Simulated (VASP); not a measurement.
# TaOF (P-6m2) in VASP: further runs, part 2 of 2

VASP 6.6.1.

## 4. Single point, PBE

This run uses another cell than the first one, of 10.35 Å³/atom.

File INCAR:

```
SYSTEM = TaOF
PREC = Accurate ; ENCUT = 520
EDIFF = 1E-7 ; ISMEAR = 0
SIGMA = 0.1 ; LREAL = .False.
LASPH = .True. ; NELM = 100
ALGO = Normal ; ISIF = 2
LWAVE = .False. ; LCHARG = .True.
GGA = PE ; LELF = .True.
LVHAR = .True. ; NBANDS = 19
```

File KPOINTS:

```
Automatic mesh
0
Gamma
  6 6 6
  0 0 0
```

File POSCAR:

```
TaOF
1.0
    3.6761417687      0.0000000000      0.0000000000
   -1.8380708844      3.1836321596      0.0000000000
    0.0000000000      0.0000000000      2.6533400798
Ta O F
1 1 1
Direct
    0.3333333333      0.6666666667      0.5000000000
    0.6666666667      0.3333333333      0.0000000000
    0.0000000000      0.0000000000      0.5000000000
```

On the command line:

```bash
$ cat potpaw_PBE.64/Ta_pv/POTCAR potpaw_PBE.64/O/POTCAR potpaw_PBE.64/F/POTCAR > POTCAR
$ mpirun -np 1 vasp_std > vasp.out
```

Run time: 9.6 s. Hardware: 1 thread of Intel Xeon 8481C, shared host; peak memory 0.15 GiB.

The run converged. Its results:

| Property | Result |
| --- | --- |
| Free energy | -23.2601 eV |
| Pressure | 0.2 GPa |
| Band gap on the k mesh | zero (bands 12 and 13 overlap by 0.93 eV) |

Stress tensor (GPa, compression positive):
```
 0.31  0.00  0.00
 0.00  0.31  0.00
 0.00  0.00 -0.02
```

Levels at points of the mesh, in eV from the Fermi level:
```
           k point  band 9  band 10  band 11  band 12  band 13  band 14  band 15  band 16
(0.00, 0.00, 0.00)   -4.57    -4.57    -4.51    -2.62     2.08     2.69     2.69     3.54
(0.50, 0.00, 0.00)   -6.65    -5.00    -3.17    -2.68     0.15     2.05     2.48     3.64
(0.00, 0.00, 0.50)   -6.92    -5.35    -5.35    -0.78    -0.78     2.37     2.37     4.58
(0.50, 0.00, 0.50)   -6.27    -5.93    -4.22    -0.39     0.99     1.40     2.02     4.31
```

Caveat: the k points lie up to 0.39 Å⁻¹ apart, too coarse for converged energies and pressures of a metal; spin-orbit coupling is left out, which moves the levels of the heavy elements.

## 5. Relaxation of cell and atoms, PBE

File INCAR:

```
PREC = Accurate ; ENCUT = 600
EDIFF = 1E-6 ; ISMEAR = 0
SIGMA = 0.1 ; LREAL = False
LASPH = True ; NELM = 100
ALGO = Normal ; ISIF = 3
LWAVE = False ; LCHARG = False
GGA = PE ; IBRION = 2
NSW = 90 ; EDIFFG = -0.04
```

File KPOINTS:

```
Automatic mesh
0
Gamma
  6 6 4
```

File POSCAR:

```
TaOF
1.0
    3.5019693200      0.0000000000      0.0000000000
   -1.7509846600      3.0327943900      0.0000000000
    0.0000000000      0.0000000000      3.9371075600
Ta O F
1 1 1
Direct
    0.3333333300      0.6666666700      0.5000000000
    0.6666666700      0.3333333300      0.0000000000
    0.0000000000      0.0000000000      0.5000000000
```

On the command line:

```bash
$ cat potpaw_PBE.64/Ta_pv/POTCAR potpaw_PBE.64/O/POTCAR potpaw_PBE.64/F/POTCAR > POTCAR
$ mpirun -np 1 vasp_std > vasp.out
```

Wall time 2.8 min (1 thread of Intel Xeon Platinum 8124M at 3.00GHz (Skylake/Cascade Lake), shared host); peak memory 0.19 GiB.

Results (log left out):

```yaml
Free_energy: -22.8866 eV
Relaxed_volume: 10.68 Å³/atom
Relaxed_cell: a = 3.660 Å, b = 3.660 Å, c = 2.762 Å, α = 90.00°, β = 90.00°, γ = 120.00°
Space_group_after_relaxing_to_0.1_Å: P-6m2 (No. 187)
Pressure_after_relaxing: 0.1 GPa
Band_gap_on_the_k_mesh: zero (bands 12 and 13 overlap by 0.77 eV)
```

Stress tensor (GPa, compression positive):
```
 0.12  0.00  0.00
 0.00  0.12  0.00
 0.00  0.00 -0.03
```

Final structure:
```xyz
3
Lattice="3.6595 0.0000 0.0000 -1.8298 3.1692 0.0000 0.0000 0.0000 2.7618" Properties=species:S:1:pos:R:3 pbc="T T T"
Ta    0.0000    2.1128    1.3809
O     1.8298    1.0564    0.0000
F     0.0000    0.0000    1.3809
```

Levels at points of the mesh, in eV from the Fermi level:
| k point | band 9 | band 10 | band 11 | band 12 | band 13 | band 14 | band 15 | band 16 |
| --- | --- | --- | --- | --- | --- | --- | --- | --- |
| (0.00, 0.00, 0.00) | -4.65 | -4.65 | -4.03 | -3.12 | 1.62 | 2.18 | 2.18 | 3.27 |
| (0.50, 0.00, 0.00) | -6.64 | -5.04 | -3.71 | -2.26 | -0.07 | 1.82 | 1.93 | 3.20 |
| (0.00, 0.00, 0.50) | -7.00 | -5.30 | -5.30 | -0.59 | -0.59 | 2.14 | 2.14 | 4.02 |
| (0.50, 0.00, 0.50) | -6.20 | -6.07 | -4.44 | -0.16 | 1.11 | 1.16 | 1.72 | 4.02 |

Caveat: the k points lie up to 0.57 Å⁻¹ apart in the final cell, too coarse for converged energies and pressures of a metal; the volume moved by over 15 % at a fixed basis, so the end points are rough; spin-orbit coupling is left out, which moves the levels of the heavy elements.

## 6. Single point, PBE

This run uses another cell than the first one, of 10.67 Å³/atom.

File INCAR:

```
SYSTEM = TaOF
PREC = Accurate
ENCUT = 520
EDIFF = 1E-6
ISMEAR = 0
SIGMA = 0.1
LREAL = .FALSE.
LASPH = .TRUE.
NELM = 100
ALGO = Normal
ISIF = 2
LWAVE = .FALSE.
LCHARG = .TRUE.
GGA = PE
LELF = .TRUE.
LVHAR = .TRUE.
NBANDS = 19
```

File KPOINTS:

```
regular mesh
0
G
  6 6 4
  0 0 0
```

File POSCAR:

```
TaOF
1.0
    3.6595272313      0.0000000000      0.0000000000
   -1.8297636157      3.1692435482      0.0000000000
    0.0000000000      0.0000000000      2.7608683713
Ta O F
1 1 1
Direct
    0.3333333333      0.6666666667      0.5000000000
    0.6666666667      0.3333333333      0.0000000000
    0.0000000000      0.0000000000      0.5000000000
```

Potentials or basis: VASP PAW PBE potentials, release 64 (Ta_pv, O, F).

On the command line:

```bash
$ cat potpaw_PBE.64/Ta_pv/POTCAR potpaw_PBE.64/O/POTCAR potpaw_PBE.64/F/POTCAR > POTCAR
$ mpirun -np 1 vasp_std > vasp.out
```

Wall time 8.3 s (1 thread of Intel Xeon 8481C, shared host); peak memory 0.16 GiB.

Results (log left out):

| Property | Result |
| --- | --- |
| Free energy | -22.8674 eV |
| Pressure | 0.2 GPa |
| Band gap on the k mesh | zero (bands 12 and 13 overlap by 0.77 eV) |

Stress tensor (GPa, compression positive):
```
 0.27  0.00  0.00
 0.00  0.27  0.00
 0.00  0.00 -0.03
```

Levels at points of the mesh, in eV from the Fermi level:
| k point | band 9 | band 10 | band 11 | band 12 | band 13 | band 14 | band 15 | band 16 |
| --- | --- | --- | --- | --- | --- | --- | --- | --- |
| (0.00, 0.00, 0.00) | -4.65 | -4.65 | -4.03 | -3.12 | 1.62 | 2.19 | 2.19 | 3.27 |
| (0.50, 0.00, 0.00) | -6.64 | -5.04 | -3.70 | -2.27 | -0.07 | 1.82 | 1.94 | 3.20 |
| (0.00, 0.00, 0.50) | -7.00 | -5.30 | -5.30 | -0.59 | -0.59 | 2.14 | 2.14 | 4.02 |
| (0.50, 0.00, 0.50) | -6.20 | -6.07 | -4.44 | -0.16 | 1.11 | 1.16 | 1.72 | 4.03 |

Caveat: the k points lie up to 0.57 Å⁻¹ apart, too coarse for converged energies and pressures of a metal; spin-orbit coupling is left out, which moves the levels of the heavy elements.

## 7. The runs side by side

```csv
task,cell,k mesh,cutoff (eV),gap on the mesh (eV),pressure (GPa),relaxed volume (Å³/atom)
single point,"a = 3.502, b = 3.502, c = 3.937 Å, angles 90.0, 90.0, 120.0°, 3 atoms",6 × 6 × 4,520,none,-10.5,-
relaxation of cell and atoms,"relaxed from a = 3.676, b = 3.676, c = 2.653 Å, angles 90.0, 90.0, 120.0°, 3 atoms",12 × 12 × 18,600,none,0.0,10.43
single point,"a = 3.676, b = 3.676, c = 2.653 Å, angles 90.0, 90.0, 120.0°, 3 atoms",6 × 6 × 6,520,none,0.2,-
relaxation of cell and atoms,"relaxed from a = 3.502, b = 3.502, c = 3.937 Å, angles 90.0, 90.0, 120.0°, 3 atoms",6 × 6 × 4,600,none,0.1,10.68
single point,"a = 3.660, b = 3.660, c = 2.761 Å, angles 90.0, 90.0, 120.0°, 3 atoms",6 × 6 × 4,520,none,0.2,-
```

Alike in all rows: level PBE; potentials or basis VASP PAW PBE potentials, release 64 (Ta_pv, O, F); no spin polarisation; smearing gaussian 0.1 eV.

Caveats: some runs use coarse meshes; spin-orbit coupling is left out, which moves the levels of the heavy elements; the volume moved by over 15 % at a fixed basis, so the end points are rough (at least some runs).

Absolute energies hang on the potentials; compare differences alone.
